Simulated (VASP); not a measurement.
# Ca8CO in VASP: notebook

The runs below take Ca8CO through single point, with PBE.

All numbers are computed with VASP 6.6.1; they aren't measurements. Logs are shortened: lines on timing, memory, paths and dates and some standing lists are left out, and cuts for length are marked.

### 1 The cell of the first run

The cell holds a slab with vacuum, 10 atoms: a = 7.813 Å, b = 7.813 Å, c = 20.609 Å, α = 90.00°, β = 90.00°, γ = 90.00°.

### 2 Single point, PBE

Contents of INCAR:

```
SYSTEM = Ca8CO
  ALGO = Normal
  DIPOL = 0.5 0.5 0.299
  EDIFF = 1E-7
  ENCUT = 520
  GGA = PE
  IDIPOL = 3
  ISIF = 2
  ISMEAR = 0
  LASPH = .TRUE.
  LCHARG = .TRUE.
  LDIPOL = .TRUE.
  LELF = .TRUE.
  LREAL = .FALSE.
  LVACPOTAV = .TRUE.
  LVHAR = .TRUE.
  LWAVE = .FALSE.
  NBANDS = 56
  NELM = 60
  PREC = Accurate
  SIGMA = 0.1
```

Contents of KPOINTS:

```
k-points
0
G
  4 4 1
  0 0 0
```

Contents of POSCAR:

```
Ca8CO
1.0
    7.8132359319      0.0000000000      0.0000000000
    0.0000000000      7.8132359319      0.0000000000
    0.0000000000      0.0000000000     20.6093934330
Ca C O
8 1 1
Direct
    0.2500000000      0.2500000000      0.1940862555
    0.2500000000      0.7500000000      0.1940862555
    0.7500000000      0.2500000000      0.1940862555
    0.7500000000      0.7500000000      0.1940862555
    0.0000000000      0.0000000000      0.3206981057
    0.0000000000      0.5000000000      0.3206981057
    0.5000000000      0.0000000000      0.3206981057
    0.5000000000      0.5000000000      0.3206981057
    0.1662318909      0.7500000000      0.4662627973
    0.3337681091      0.7500000000      0.4662627973
```

Potentials or basis: VASP PAW PBE potentials, release 64 (Ca_sv, C, O).

Run with:

```bash
$ cat potpaw_PBE.64/Ca_sv/POTCAR potpaw_PBE.64/C/POTCAR potpaw_PBE.64/O/POTCAR > POTCAR
$ mpirun -np 1 vasp_std > vasp.out
```

OUTCAR:

```text
SYSTEM = Ca8CO
   EDIFF = 1E-7
   ENCUT = 520
   GGA = PE
   ISIF = 2
   ISMEAR = 0
   LASPH = .TRUE.
   LREAL = .FALSE.
   NELM = 60
   PREC = Accurate

 ion  position               nearest neighbor table
   1  0.250  0.250  0.194-
   2  0.250  0.750  0.194-
   3  0.750  0.250  0.194-
   4  0.750  0.750  0.194-
   5  0.000  0.000  0.321-
   6  0.000  0.500  0.321-
   7  0.500  0.000  0.321-
   8  0.500  0.500  0.321-
   9  0.166  0.750  0.466-  10 1.31
  10  0.334  0.750  0.466-   9 1.31

  LATTYP: Found a simple tetragonal cell.
 ALAT       =     7.8132359319
 C/A-ratio  =     2.6377538849

  Lattice vectors:

 A1 = (   7.8132359319,   0.0000000000,   0.0000000000)
 A2 = (   0.0000000000,   7.8132359319,   0.0000000000)
 A3 = (   0.0000000000,   0.0000000000,  20.6093934330)

Analysis of symmetry for initial positions (statically):
=====================================================================
 Subroutine PRICEL returns:
 Original cell was already a primitive cell.

 Routine SETGRP: Setting up the symmetry group for a
 simple tetragonal supercell.

 Subroutine GETGRP returns: Found  2 space group operations
 (whereof  1 operations were pure point group operations)
 out of a pool of 16 trial point group operations.

The static configuration has the point symmetry C_1 .
 The point group associated with its full space group is C_1h.

Analysis of symmetry for dynamics (positions and initial velocities):
=====================================================================
 Subroutine PRICEL returns:
 Original cell was already a primitive cell.

 Routine SETGRP: Setting up the symmetry group for a
 simple tetragonal supercell.

 Subroutine GETGRP returns: Found  2 space group operations
 (whereof  1 operations were pure point group operations)
 out of a pool of 16 trial point group operations.

The dynamic configuration has the point symmetry C_1 .
 The point group associated with its full space group is C_1h.

 Subroutine INISYM returns: Found  2 space group operations
 (whereof  1 operations are pure point group operations),
 and found     1 'primitive' translations

----------------------------------------------------------------------------------------

                                     Primitive cell

  volume of cell :    1258.1345
[... 98 lines left out ...]
   TEBEG  =    0.0;   TEEND  =   0.0 temperature during run
   PSTRESS=    0.0 pullay stress
   NELECT =      90.0000    total number of electrons
   NUPDOWN=      -1.0000    fix difference up-down
   EMIN   =  10.00;   EMAX   =-10.00  energy-range for DOS
   EFERMI =   0.00;   METHOD = LEGACY
   ISMEAR =     0;   SIGMA  =   0.10  broadening in eV -4-tet -1-fermi 0-gaus
   EFERMI_NEDOS =   21; number of points for ismear=-14 and -15
   IALGO  =     38    algorithm
   IMIX   =      4    mixing-type and parameters
     AMIX     =   0.40;   BMIX     =  1.00
     AMIX_MAG =   1.60;   BMIX_MAG =  1.00
  volume/ion in A,a.u.               =     125.81       849.03
  Fermi-wavevector in a.u.,A,eV,Ry     =   0.679589  1.284238  6.283740  0.461842
  Thomas-Fermi vector in A             =   1.757831
   LORBIT       =      0    0 simple, 1 ext, 2 COOP (PROOUT), +10 PAW based schemes
   GGA     = PE    functional components
   LHFCALC =     F    Hartree Fock is set to
   AEXX    =    0.0000 exact exchange contribution
   IVDW    =     0    specifies the selected vdW correction
   LEPSILON=     F    determine dielectric tensor
   LRPA    =     F    only Hartree local field effects (RPA)
 non-spin polarized calculation
 Gauss-broadening in eV      SIGMA  =   0.10
  energy-cutoff  :      520.00
  volume of cell :     1258.13
 maximum number of plane-waves:     33903
 NGX is ok and might be reduce to    60

 number of electron      90.0000022 magnetization

 dipolmoment           0.000000      0.000000      0.233685 electrons x Angstroem

 Free energy of the ion-electron system (eV)
  ---------------------------------------------------
  ext. energy  EPLUGINS =         0.00000000
  ---------------------------------------------------
  free energy    TOTEN  =       -26.09006773 eV

  energy without entropy =      -26.01056162  energy(sigma->0) =      -26.05031468

 E-fermi :  -1.4584     XC(G=0):  -3.0756

 val. band max:       -1.4685216789   @ k =  -0.2500   0.5000   0.0000
 cond. band min:      -1.4370863649   @ k =  -0.2500   0.5000   0.0000
 fundamental gap:      0.0314353139
 Fermi energy:        -1.4584264538

 k-point     1 :       0.0000    0.0000    0.0000
  band No.  band energies     occupation
      1     -43.9444      2.00000
      2     -43.9392      2.00000
      3     -43.9162      2.00000
      4     -43.9114      2.00000
      5     -43.9081      2.00000
      6     -43.9028      2.00000
[... 520 lines left out ...]
     55      -0.5657      0.00000
     56      -0.4836      0.00000

------------------------ aborting loop because EDIFF is reached ----------------------------------------

  FORCE on cell =-STRESS in cart. coord.  units (eV):
  Direction    XX          YY          ZZ          XY          YZ          ZX
  --------------------------------------------------------------------------------------
  -------------------------------------------------------------------------------------
  Total      -12.8764155     -2.4062030     -0.7029854      0.0000000      0.0000000      0.2794658
  in kB      -16.3975316     -3.0641905     -0.8952201      0.0000000      0.0000000      0.3558870
  external PRESSURE =      -6.7856474 kB  Pullay stress =       0.0000000 kB

 VOLUME and BASIS-vectors are now :
 -----------------------------------------------------------------------------
  energy-cutoff  :      520.00
  volume of cell :     1258.13
      direct lattice vectors                 reciprocal lattice vectors
     7.813235932  0.000000000  0.000000000     0.127987944  0.000000000  0.000000000
     0.000000000  7.813235932  0.000000000     0.000000000  0.127987944  0.000000000
     0.000000000  0.000000000 20.609393433     0.000000000  0.000000000  0.048521564

 POSITION                                       TOTAL-FORCE (eV/Angst)
 -----------------------------------------------------------------------------------
      1.95331      1.95331      4.00000        -0.004207      0.000000     -0.017997
      1.95331      5.85993      4.00000         0.002868      0.000000     -0.052750
      5.85993      1.95331      4.00000        -0.004465      0.000000     -0.012256
      5.85993      5.85993      4.00000        -0.011393      0.000000     -0.026970
      0.00000      0.00000      6.60939         0.004151     -0.064519      0.127176
      0.00000      3.90662      6.60939         0.004151      0.064519      0.127176
      3.90662      0.00000      6.60939        -0.034402     -0.026903      0.077513
      3.90662      3.90662      6.60939        -0.034402      0.026903      0.077513
      1.29881      5.85993      9.60939         8.241208      0.000000     -0.414964
      2.60781      5.85993      9.60939        -8.163510      0.000000      0.115559
 -----------------------------------------------------------------------------------
    total drift:                               -0.000420      0.000000     -0.000040

  FREE ENERGIE OF THE ION-ELECTRON SYSTEM (eV)
  ---------------------------------------------------
  free  energy   TOTEN  =       -26.0900677342 eV

  energy  without entropy=      -26.0105616172  energy(sigma->0) =      -26.05031468

 vacuum level on the upper side and lower side of the slab         1.959         1.266
```

OSZICAR:

```text
N       E                     dE             d eps       ncg     rms          rms(c)
DAV:   1     0.618976847957E+03    0.61898E+03   -0.41739E+04  1456   0.120E+03
DAV:   2     0.512388008959E+02   -0.56774E+03   -0.55737E+03  1152   0.332E+02
DAV:   3    -0.184686692505E+02   -0.69707E+02   -0.69203E+02  1392   0.657E+01
DAV:   4    -0.280161193062E+02   -0.95475E+01   -0.94576E+01  1800   0.257E+01
[... 19 lines left out ...]
DAV:  24    -0.260900654284E+02   -0.21742E-05   -0.44693E-08   928   0.687E-04    0.185E-04
DAV:  25    -0.260900668208E+02   -0.13924E-05   -0.12572E-08   784   0.522E-04    0.248E-04
DAV:  26    -0.260900673031E+02   -0.48230E-06    0.60012E-09   784   0.410E-04    0.145E-04
DAV:  27    -0.260900676548E+02   -0.35177E-06   -0.31819E-09   752   0.340E-04    0.127E-04
DAV:  28    -0.260900677342E+02   -0.79330E-07    0.14717E-08   752   0.244E-04
   1 F= -.26090068E+02 E0= -.26050315E+02  d E =-.795061E-01
```

stdout:

```text
POSCAR found type information on POSCAR CaC O
 POSCAR found :  3 types and      10 ions
 scaLAPACK will be used
 LDA part: xc-table for (Slater+PW92), standard interpolation
 POSCAR, INCAR and KPOINTS ok, starting setup
 FFT: planning ... GRIDC
 FFT: planning ... GRID_SOFT
 FFT: planning ... GRID
 WAVECAR not read
 entering main loop
 -----------------------------------------------------------------------------
|                                                                             |
|           W    W    AA    RRRRR   N    N  II  N    N   GGGG   !!!           |
|           W    W   A  A   R    R  NN   N  II  NN   N  G    G  !!!           |
|           W    W  A    A  R    R  N N  N  II  N N  N  G       !!!           |
|           W WW W  AAAAAA  RRRRR   N  N N  II  N  N N  G  GGG   !            |
|           WW  WW  A    A  R   R   N   NN  II  N   NN  G    G                |
|           W    W  A    A  R    R  N    N  II  N    N   GGGG   !!!           |
|                                                                             |
|     Did not find any points to average over, which means that no vacuum     |
|     field-free region was found. Please increase the size of  your cell     |
|     in the dimension of the dipole correction to obtain accurate            |
|     workfunction values.                                                    |
|                                                                             |
 -----------------------------------------------------------------------------
```

Run time: 55 min. Hardware: 1 thread of AMD EPYC 7R43 (Zen 3), shared host; peak memory 1.3 GiB.

Results:

```
Free energy            : -26.0901 eV
Largest force          : 8.252 eV/Å
Band gap on the k mesh : zero (bands 45 and 46 overlap by 0.12 eV)
```

Forces in eV/Å, atoms in the order of the input:
```
Ca  -0.004  0.000 -0.018
Ca   0.003  0.000 -0.053
Ca  -0.004  0.000 -0.012
Ca  -0.011  0.000 -0.027
Ca   0.004 -0.065  0.127
Ca   0.004  0.065  0.127
Ca  -0.034 -0.027  0.078
Ca  -0.034  0.027  0.078
C    8.241  0.000 -0.415
O   -8.164  0.000  0.116
```

Levels at points of the mesh, in eV from the Fermi level:
| k point | band 43 | band 44 | band 45 | band 46 | band 47 | band 48 |
| --- | --- | --- | --- | --- | --- | --- |
| (0.00, 0.00, 0.00) | -1.12 | -0.12 | -0.11 | 0.16 | 0.26 | 0.39 |
| (0.50, 0.00, 0.00) | -0.64 | -0.63 | -0.63 | 0.18 | 0.26 | 0.40 |
| (0.00, 0.50, 0.00) | -0.65 | -0.64 | -0.63 | 0.20 | 0.23 | 0.40 |
| (0.50, 0.50, 0.00) | -0.50 | -0.49 | -0.36 | 0.24 | 0.31 | 0.61 |

### 3 Single point, PBE

Contents of INCAR:

```
PREC = Accurate
ENCUT = 520
EDIFF = 1E-7
ISMEAR = 0
SIGMA = 0.1
LREAL = F
LASPH = T
NELM = 60
ALGO = Normal
ISIF = 2
LWAVE = F
LCHARG = F
LDIPOL = T
IDIPOL = 3
DIPOL = 0.5 0.5 0.278
GGA = PE
NBANDS = 56
```

Contents of KPOINTS:

```
Automatic mesh
0
Gamma
  4 4 1
```

Edit POSCAR of step 2 so:

```diff
@@ -16,3 +16,3 @@
     0.5000000000      0.5000000000      0.3206981057
-    0.1662318909      0.7500000000      0.4662627973
-    0.3337681091      0.7500000000      0.4662627973
+    0.1293713631      0.7500000000      0.3595153568
+    0.3706286369      0.7500000000      0.3595153568
```

Potentials or basis: VASP PAW PBE potentials, release 64 (Ca_sv, C, O).

Run with:

```bash
$ cat potpaw_PBE.64/Ca_sv/POTCAR potpaw_PBE.64/C/POTCAR potpaw_PBE.64/O/POTCAR > POTCAR
$ mpirun -np 1 vasp_std > vasp.out
```

Run time: 57 min. Hardware: 1 thread of AMD EPYC 7R43 (Zen 3), shared host; peak memory 1.3 GiB.

Results (log left out):

```
Free energy            : -26.1864 eV
Largest force          : 3.135 eV/Å
Band gap on the k mesh : zero (bands 45 and 46 overlap by 0.11 eV)
```

Forces in eV/Å, atoms in the order of the input:
```
Ca   0.023  0.000 -0.268
Ca  -0.120  0.000  0.481
Ca  -0.030  0.000 -0.140
Ca   0.120  0.000 -0.241
Ca  -0.059 -0.033  0.274
Ca  -0.059  0.033  0.274
Ca  -0.816 -1.115  0.706
Ca  -0.816  1.115  0.706
C    3.015  0.000 -0.862
O   -1.258  0.000 -0.929
```

Levels at points of the mesh, in eV from the Fermi level:
```
           k point  band 42  band 43  band 44  band 45  band 46  band 47  band 48  band 49
(0.00, 0.00, 0.00)    -0.83    -0.74    -0.28    -0.14     0.03     0.34     0.48     0.51
(0.50, 0.00, 0.00)    -0.68    -0.55    -0.45    -0.26    -0.05     0.29     0.60     0.63
(0.00, 0.50, 0.00)    -0.61    -0.56    -0.46    -0.12    -0.01     0.14     0.55     0.70
(0.50, 0.50, 0.00)    -0.60    -0.29    -0.20    -0.17     0.10     0.53     0.75     0.79
```

### 4 Single point, PBE

Contents of INCAR:

```
  ALGO = Normal
  DIPOL = 0.5 0.5 0.278
  EDIFF = 1E-6
  ENCUT = 520
  GGA = PE
  IDIPOL = 3
  ISIF = 2
  ISMEAR = 0
  LASPH = True
  LCHARG = True
  LDIPOL = True
  LELF = True
  LREAL = False
  LVACPOTAV = True
  LVHAR = True
  LWAVE = False
  NBANDS = 56
  NELM = 60
  PREC = Accurate
  SIGMA = 0.1
```

Contents of KPOINTS:

```
k-points
0
Gamma
  4 4 1
```

Edit POSCAR of step 3 so:

```diff
@@ -16,3 +16,3 @@
     0.5000000000      0.5000000000      0.3206981057
-    0.1293713631      0.7500000000      0.3595153568
-    0.3706286369      0.7500000000      0.3595153568
+    0.1662318909      0.7500000000      0.3595153568
+    0.3337681091      0.7500000000      0.3595153568
```

Run with:

```bash
$ cat potpaw_PBE.64/Ca_sv/POTCAR potpaw_PBE.64/C/POTCAR potpaw_PBE.64/O/POTCAR > POTCAR
$ mpirun -np 1 vasp_std > vasp.out
```

It took 62 min on 1 thread of Intel Xeon 8259CL, shared host; peak memory 1.3 GiB.

The run converged. Its results:

- Free energy: -27.6097 eV
- Largest force: 1.391 eV/Å
- Band gap on the k mesh: 0.05 eV (least direct gap 0.09 eV)

Forces in eV/Å, atoms in the order of the input:
```
Ca   0.036  0.000 -0.126
Ca  -0.073  0.000  0.178
Ca  -0.039  0.000 -0.069
Ca   0.030  0.000 -0.128
Ca  -0.268 -0.165  0.185
Ca  -0.268  0.165  0.185
Ca  -0.440 -0.434  0.269
Ca  -0.440  0.434  0.269
C    1.038  0.000 -0.926
O    0.425  0.000  0.165
```

Levels at points of the mesh, in eV from the valence-band top:
| k point | band 41 | band 42 | band 43 | band 44 | band 45 | band 46 | band 47 | band 48 | band 49 | band 50 |
| --- | --- | --- | --- | --- | --- | --- | --- | --- | --- | --- |
| (0.00, 0.00, 0.00) | -0.99 | -0.91 | -0.86 | -0.21 | -0.07 | 0.07 | 0.22 | 0.46 | 0.46 | 0.49 |
| (0.50, 0.00, 0.00) | -0.78 | -0.77 | -0.60 | -0.52 | -0.21 | 0.05 | 0.09 | 0.53 | 0.57 | 0.60 |
| (0.00, 0.50, 0.00) | -0.74 | -0.74 | -0.62 | -0.50 | -0.22 | 0.06 | 0.18 | 0.49 | 0.58 | 0.65 |
| (0.50, 0.50, 0.00) | -1.62 | -0.59 | -0.40 | -0.29 | -0.07 | 0.17 | 0.42 | 0.67 | 0.68 | 0.74 |

(Continued in part 2 of 2.)

The gap in the log of VASP goes by the Fermi energy; the results here count the filled bands.